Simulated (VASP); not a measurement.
# SnO2 (P1) in VASP: single point with LDA

Aim: the single point of SnO2 with LDA.

Everything below comes from runs of VASP 6.6.1. Logs are shortened: lines on timing, memory, paths and dates and some standing lists are left out, and cuts for length are marked.

**1. The cell of the first run**

The typed cell holds 6 atoms: a = 5.834 Å, b = 5.891 Å, c = 5.858 Å, α = 140.49°, β = 140.02°, γ = 57.33°.

**2. Single point, LDA (atoms moved at random and the cell strained at random)**

INCAR

```
ALGO     = Normal         # electronic algorithm
EDIFF    = 1E-6           # SCF threshold, eV
ENCUT    = 520            # plane-wave cutoff, eV
GGA      = CA             # functional
ISIF     = 2              # what is computed and relaxed
ISMEAR   = 0              # smearing method
KPAR     = 4            
LASPH    = T              # aspherical terms in the spheres
LCHARG   = F              # write CHGCAR
LREAL    = F              # projectors in reciprocal space
LWAVE    = F              # write WAVECAR
NBANDS   = 35             # bands
NELM     = 60             # most SCF steps
PREC     = Accurate       # precision mode
SIGMA    = 0.05           # smearing width, eV
```

KPOINTS

```
k-points
0
Gamma
  10 10 10
```

POSCAR

```
SnO2
1.0
   -1.9543930179      1.9808799946      5.1275090381
    2.0099760150     -2.0090421092      5.1601996056
    1.9612437412      2.0158928325     -5.1385023425
Sn O
2 4
Direct
    0.7568116096      0.2661921351      0.5471078894
   -0.0391477028     -0.0308966575     -0.0855432312
    0.8237206358      0.8197573034      0.0296386048
    0.9405552417      0.4373381085      0.4942965282
    0.2000644064      0.2113704650      0.0173418763
    0.5679958093      0.0462386455      0.4971583324
```

Potentials or basis: VASP PAW LDA potentials, release 64 (Sn_d, O).

Started as:

```sh
cat potpaw_LDA.64/Sn_d/POTCAR potpaw_LDA.64/O/POTCAR > POTCAR
mpirun -np 4 vasp_std > vasp.out
```

OUTCAR:

```text
EDIFF = 1E-6
   ENCUT = 520
   GGA = CA
   ISIF = 2
   ISMEAR = 0
   LASPH = T
   LREAL = F
   NELM = 60
   PREC = Accurate

 ion  position               nearest neighbor table
   1  0.757  0.266  0.547-   6 1.85   5 1.98   3 2.06   4 2.10   5 2.10   3 2.16   2 2.96   2 3.28
                             2 3.29   2 3.57
   2  0.961  0.969  0.914-   6 1.85   5 1.97   4 1.99   3 2.09   4 2.23   6 2.28   1 2.96   1 3.28
                             1 3.29   1 3.57
   3  0.824  0.820  0.030-   1 2.06   2 2.09   1 2.16
   4  0.941  0.437  0.494-   2 1.99   1 2.10   2 2.23
   5  0.200  0.211  0.017-   2 1.97   1 1.98   1 2.10
   6  0.568  0.046  0.497-   2 1.85   1 1.85   2 2.28

  LATTYP: Found a triclinic cell.
 ALAT       =     3.9712849376
 B/A-ratio  =     1.4211896492
 C/A-ratio  =     1.4833996734
 COS(alpha) =     0.0002289579
 COS(beta)  =     0.3453860601
 COS(gamma) =     0.7060606225

  Lattice vectors:

 A1 = (   3.9712197562,   0.0068507233,   0.0216972631)
 A2 = (   3.9780704795,   4.0036235504,   0.0107039587)
 A3 = (   2.0099760150,  -2.0090421092,   5.1601996056)

Analysis of symmetry for initial positions (statically):
=====================================================================
 Subroutine PRICEL returns:
 Original cell was already a primitive cell.

 Routine SETGRP: Setting up the symmetry group for a
 triclinic supercell.

 Subroutine GETGRP returns: Found  1 space group operations
 (whereof  1 operations were pure point group operations)
 out of a pool of  2 trial point group operations.

The static configuration has the point symmetry C_1 .

Analysis of symmetry for dynamics (positions and initial velocities):
=====================================================================
 Subroutine PRICEL returns:
 Original cell was already a primitive cell.

 Routine SETGRP: Setting up the symmetry group for a
 triclinic supercell.

 Subroutine GETGRP returns: Found  1 space group operations
 (whereof  1 operations were pure point group operations)
 out of a pool of  2 trial point group operations.

The dynamic configuration has the point symmetry C_1 .

 Subroutine INISYM returns: Found  1 space group operations
 (whereof  1 operations are pure point group operations),
 and found     1 'primitive' translations

----------------------------------------------------------------------------------------

                                     Primitive cell

  volume of cell :      81.6403

  direct lattice vectors                    reciprocal lattice vectors
    -1.954393018  1.980879995  5.127509038    -0.000966947  0.250472781  0.097894257
     2.009976015 -2.009042109  5.160199606     0.251288427 -0.000167098  0.095845243
     1.961243741  2.015892833 -5.138502342     0.251384611  0.249769117 -0.000674463

  length of vectors
     5.833942625  5.891002779  5.857858589     0.268925333  0.268946485  0.354371683

  position of ions in fractional coordinates (direct lattice)
     0.756811610  0.266192135  0.547107889
     0.960852297  0.969103342  0.914456769
     0.823720636  0.819757303  0.029638605
     0.940555242  0.437338109  0.494296528
     0.200064406  0.211370465  0.017341876
     0.567995809  0.046238645  0.497158332

  ion indices of the primitive-cell ions
   primitive index   ion index
                 1           1
                 2           2
                 3           3
                 4           4
                 5           5
                 6           6

----------------------------------------------------------------------------------------

 KPOINTS: k-points

Automatic generation of k-mesh.
 Grid dimensions read from file:
 generate k-points for:   10   10   10

 Generating k-lattice:

  Cartesian coordinates                     Fractional coordinates (reciprocal lattice)
    -0.000096695  0.025047278  0.009789426     0.100000000  0.000000000 -0.000000000
     0.025128843 -0.000016710  0.009584524    -0.000000000  0.100000000  0.000000000
     0.025138461  0.024976912 -0.000067446     0.000000000 -0.000000000  0.100000000

  Length of vectors
     0.026892533  0.026894649  0.035437168

  Shift w.r.t. Gamma in fractional coordinates (k-lattice)
     0.000000000  0.000000000  0.000000000

 Subroutine IBZKPT returns following result:
 ===========================================

 Found    504 irreducible k-points:

 Following reciprocal coordinates:
            Coordinates               Weight
  0.000000  0.000000  0.000000      1.000000
  0.100000  0.000000  0.000000      2.000000
  0.200000  0.000000  0.000000      2.000000
  0.300000  0.000000  0.000000      2.000000
  0.400000  0.000000  0.000000      2.000000
  0.500000  0.000000  0.000000      1.000000
[... 16 lines left out ...]
 -0.400000  0.200000  0.000000      2.000000
 -0.300000  0.200000 -0.000000      2.000000
 [... further k-points ...]
   k-points           NKPTS =    504   k-points in BZ     NKDIM =    504   number of bands    NBANDS=     35
   number of dos      NEDOS =    301   number of ions     NIONS =      6
   total plane-waves  NPLWV = 110592
   dimension x,y,z NGX =    48 NGY =   48 NGZ =   48
   dimension x,y,z NGXF=    96 NGYF=   96 NGZF=   96
   ions per type =               2   4
   NGX,Y,Z   is equivalent  to a cutoff of  13.68, 13.55, 13.62 a.u.
   NGXF,Y,Z  is equivalent  to a cutoff of  27.36, 27.09, 27.24 a.u.
 SYSTEM =  unknown system
   PREC   = accura    normal or accurate (medium, high low for compatibility)
   ISTART =      0    job   : 0-new  1-cont  2-samecut
   ICHARG =      2    charge: 1-file 2-atom 10-const
   ISPIN  =      1    spin polarized calculation?
   LNONCOLLINEAR =      F non collinear calculations
   LSORBIT =      F    spin-orbit coupling
   LASPH  =      T    aspherical Exc in radial PAW
   ENCUT  =  520.0 eV  38.22 Ry    6.18 a.u.  10.85 10.95 10.89*2*pi/ulx,y,z
   NELM   =     60;   NELMIN=  2; NELMDL= -5     # of ELM steps
   EDIFF  = 0.1E-05   stopping-criterion for ELM
   LREAL  =      F    real-space projection
   EDIFFG = 0.1E-04   stopping-criterion for IOM
   NSW    =      0    number of steps for IOM
   IBRION =     -1    ionic relax: 0-MD 1-quasi-New 2-CG
   NFREE  =      0    steps in history (QN), initial steepest desc. (CG)
   ISIF   =      2    stress and relaxation
   ISYM   =      2    0-nonsym 1-usesym 2-fastsym
   POTIM  = 0.5000    time-step for ionic-motion
   TEBEG  =    0.0;   TEEND  =   0.0 temperature during run
   PSTRESS=    0.0 pullay stress
   NELECT =      52.0000    total number of electrons
   NUPDOWN=      -1.0000    fix difference up-down
   EMIN   =  10.00;   EMAX   =-10.00  energy-range for DOS
   EFERMI =   0.00;   METHOD = LEGACY
   ISMEAR =     0;   SIGMA  =   0.05  broadening in eV -4-tet -1-fermi 0-gaus
   EFERMI_NEDOS =   21; number of points for ismear=-14 and -15
   IALGO  =     38    algorithm
   IMIX   =      4    mixing-type and parameters
     AMIX     =   0.40;   BMIX     =  1.00
     AMIX_MAG =   1.60;   BMIX_MAG =  1.00
  volume/ion in A,a.u.               =      13.61        91.82
  Fermi-wavevector in a.u.,A,eV,Ry     =   1.408557  2.661787 26.994402  1.984033
  Thomas-Fermi vector in A             =   2.530702
   LORBIT       =      0    0 simple, 1 ext, 2 COOP (PROOUT), +10 PAW based schemes
   GGA     = CA    functional components
   LHFCALC =     F    Hartree Fock is set to
   AEXX    =    0.0000 exact exchange contribution
   IVDW    =     0    specifies the selected vdW correction
   LEPSILON=     F    determine dielectric tensor
   LRPA    =     F    only Hartree local field effects (RPA)
 non-spin polarized calculation
 Gauss-broadening in eV      SIGMA  =   0.05
  energy-cutoff  :      520.00
  volume of cell :       81.64
 maximum number of plane-waves:      2235
 NGX is ok and might be reduce to    48

 number of electron      51.9999999 magnetization

 Free energy of the ion-electron system (eV)
  ---------------------------------------------------
  ext. energy  EPLUGINS =         0.00000000
  ---------------------------------------------------
  free energy    TOTEN  =       -40.35889214 eV

  energy without entropy =      -40.35889214  energy(sigma->0) =      -40.35889214

 E-fermi :   4.3094     XC(G=0): -10.8404

 val. band max:        4.0138548172   @ k =   0.5000   0.5000   0.5000
 cond. band min:       5.5463129905   @ k =   0.0000   0.0000   0.0000
 fundamental gap:      1.5324581733
 Fermi energy:         4.3094448873

 k-point     1 :       0.0000    0.0000    0.0000
  band No.  band energies     occupation
      1     -17.1381      2.00000
      2     -16.5638      2.00000
      3     -16.1009      2.00000
      4     -15.9660      2.00000
      5     -15.7039      2.00000
      6     -15.5687      2.00000
[... 27 lines left out ...]
     34      15.5208      0.00000
     35      15.7868      0.00000

 k-point     2 :       0.1000    0.0000    0.0000
  band No.  band energies     occupation
      1     -17.1180      2.00000
      2     -16.5367      2.00000
      3     -16.1045      2.00000
      4     -15.9649      2.00000
      5     -15.6978      2.00000
      6     -15.5700      2.00000
[... 27 lines left out ...]
     34      15.2216      0.00000
     35      15.5973      0.00000

 k-point     3 :       0.2000    0.0000    0.0000
  band No.  band energies     occupation
      1     -17.0649      2.00000
      2     -16.4677      2.00000
      3     -16.1143      2.00000
      4     -15.9588      2.00000
      5     -15.6804      2.00000
      6     -15.5737      2.00000
[... 27 lines left out ...]
     34      15.1552      0.00000
     35      15.3813      0.00000
[... 723 lines left out ...]
 k-point    23 :      -0.4000    0.2000    0.0000
  band No.  band energies     occupation
      1     -16.9516      2.00000
      2     -16.3159      2.00000
      3     -16.0670      2.00000
      4     -15.8746      2.00000
      5     -15.6622      2.00000
      6     -15.5861      2.00000
[... 27 lines left out ...]
     34      15.2331      0.00000
     35      16.0055      0.00000

 k-point    24 :      -0.3000    0.2000   -0.0000
  band No.  band energies     occupation
      1     -17.0050      2.00000
      2     -16.3686      2.00000
      3     -16.0630      2.00000
      4     -15.9069      2.00000
      5     -15.6836      2.00000
      6     -15.5841      2.00000
[... 27 lines left out ...]
     34      15.3042      0.00000
     35      15.6208      0.00000

 [... further k-points ...]

------------------------ aborting loop because EDIFF is reached ----------------------------------------

  FORCE on cell =-STRESS in cart. coord.  units (eV):
  Direction    XX          YY          ZZ          XY          YZ          ZX
  --------------------------------------------------------------------------------------
  -------------------------------------------------------------------------------------
  Total       -2.6728515      8.1204753      8.7355575     -0.9268556     -2.8870820      3.2139693
  in kB      -52.4542606    159.3629586    171.4338423    -18.1893858    -56.6584976     63.0736051
  external PRESSURE =      92.7808468 kB  Pullay stress =       0.0000000 kB

 VOLUME and BASIS-vectors are now :
 -----------------------------------------------------------------------------
  energy-cutoff  :      520.00
  volume of cell :       81.64
      direct lattice vectors                 reciprocal lattice vectors
    -1.954393018  1.980879995  5.127509038    -0.000966947  0.250472781  0.097894257
     2.009976015 -2.009042109  5.160199606     0.251288427 -0.000167098  0.095845243
     1.961243741  2.015892833 -5.138502342     0.251384611  0.249769117 -0.000674463

 POSITION                                       TOTAL-FORCE (eV/Angst)
 -----------------------------------------------------------------------------------
      0.12894      2.06727      2.44285        -0.151711     -1.486142      6.190082
      1.86346      1.79981      5.22861         1.134661      4.489857     -3.990195
      0.09595      0.04451      8.30145         0.004335     -0.143051     -1.240821
      0.01026      1.98095      4.53951        -0.890921     -0.164042      1.218095
      0.06786      0.00661      2.02743         0.099073      1.432226      1.036299
     -0.04210      2.03445      0.59636        -0.195437     -4.128848     -3.213460
 -----------------------------------------------------------------------------------
    total drift:                                0.000134     -0.000063      0.000168

  FREE ENERGIE OF THE ION-ELECTRON SYSTEM (eV)
  ---------------------------------------------------
  free  energy   TOTEN  =       -40.3588921428 eV

  energy  without entropy=      -40.3588921428  energy(sigma->0) =      -40.35889214
```

It took 27 min on 4 MPI ranks of Oxide Virtual Turin-like, shared host; peak memory 1.1 GiB.

Results:

```
Free energy            : -40.3589 eV
Pressure               : 9.3 GPa
Largest force          : 6.368 eV/Å
Band gap on the k mesh : 1.53 eV (least direct gap 1.59 eV)
```

Forces in eV/Å, atoms in the order of the input:
```
Sn  -0.152 -1.486  6.190
Sn   1.135  4.490 -3.990
O    0.004 -0.143 -1.241
O   -0.891 -0.164  1.218
O    0.099  1.432  1.036
O   -0.195 -4.129 -3.213
```

Caveat: the cell differs from its parent crystal (atoms moved at random and the cell strained at random); the stress differs along the axes, from -5 to 17 GPa; spin-orbit coupling is left out, which moves the levels of the heavy elements; forces of over 1 eV/Å act on the atoms, so gaps and moduli don't describe the material at rest. A k mesh can miss the band edges.
